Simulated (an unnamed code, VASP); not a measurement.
**Zr: VASP beside the unnamed code**

INCAR

```
SYSTEM = Zr
PREC     = Accurate       ! precision mode
ENCUT    = 600            ! plane-wave cutoff, eV
EDIFF    = 1E-7           ! SCF threshold, eV
ISMEAR   = 0              ! smearing method
SIGMA    = 0.1            ! smearing width, eV
LREAL    = .FALSE.        ! projectors in reciprocal space
LASPH    = .TRUE.         ! aspherical terms in the spheres
NELM     = 100            ! most SCF steps
ALGO     = Fast           ! electronic algorithm
ISIF     = 3              ! what is computed and relaxed
LWAVE    = .FALSE.        ! write WAVECAR
LCHARG   = .FALSE.        ! write CHGCAR
GGA      = PE             ! functional
IBRION   = 2              ! ionic algorithm
NSW      = 100            ! ionic steps
EDIFFG   = -0.01          ! ionic threshold
```

The input KPOINTS:

```
regular mesh
0
G
  12 12 20
  0 0 0
```

Contents of POSCAR:

```
Zr
1.0
    5.1648038211      0.0000000000      0.0000000000
   -2.5824019105      4.4728513146      0.0000000000
    0.0000000000      0.0000000000      2.7442194299
Zr
2
Direct
    0.3333333333      0.6666666667      0.0000000000
    0.6666666667      0.3333333333      0.0000000000
```

Input for the unnamed code:

```yaml
crystal:
  lattice:
    - [5.1648038211, 0.0, 0.0]
    - [-2.5824019105, 4.4728513146, 0.0]
    - [0.0, 0.0, 2.7442194299]
  atoms:
    - { symbol: Zr, position: [0.3333333333, 0.6666666667, 0.0] }
    - { symbol: Zr, position: [0.6666666667, 0.3333333333, 0.0] }
basis:
  ecutwfc: 420
kpoints:
  mp_grid: { grid: [12, 12, 20] }
hamiltonian:
  xc: pbe
scf:
  occupations: { method: gaussian, width: 0.1 }
output:
  forces: true
  stress: true
  eigenvalues: true
relax:
  adjacent_minimum: "off"
  f_tol: 0.01
  max_steps: 80
  cell: { stress_tol: 0.05 }
```

Alike in both runs: task relaxation of cell and atoms; functional PBE; k mesh 12 × 12 × 20; occupations gaussian, width 0.1 eV; no spin polarisation.

|  | VASP | unnamed code |
| --- | --- | --- |
| version | VASP 6.6.1 | unnamed code |
| potentials or method | VASP PAW PBE potentials, release 64 (Zr_sv) | scalar-relativistic, plane waves, PAW |
| plane-wave cutoff (eV) | 600 | 420 |
| valence electrons in the cell | 24 | 24 |

The unnamed code gave:

```
gap on the k mesh at the Fermi level, each at its own relaxed structure (eV)  : none
relaxed volume (Å³/atom)                                                      : 31.75
relaxed length of the cell vector where the two differ most in proportion (Å) : 2.744
```

Q: Which values does VASP return?

A: gap on the k mesh at the Fermi level, each at its own relaxed structure (eV): none; relaxed volume (Å³/atom): 31.74; relaxed length of the cell vector where the two differ most in proportion (Å): 2.746.

A gap of «none» marks a metal or a gap that the smearing closes.
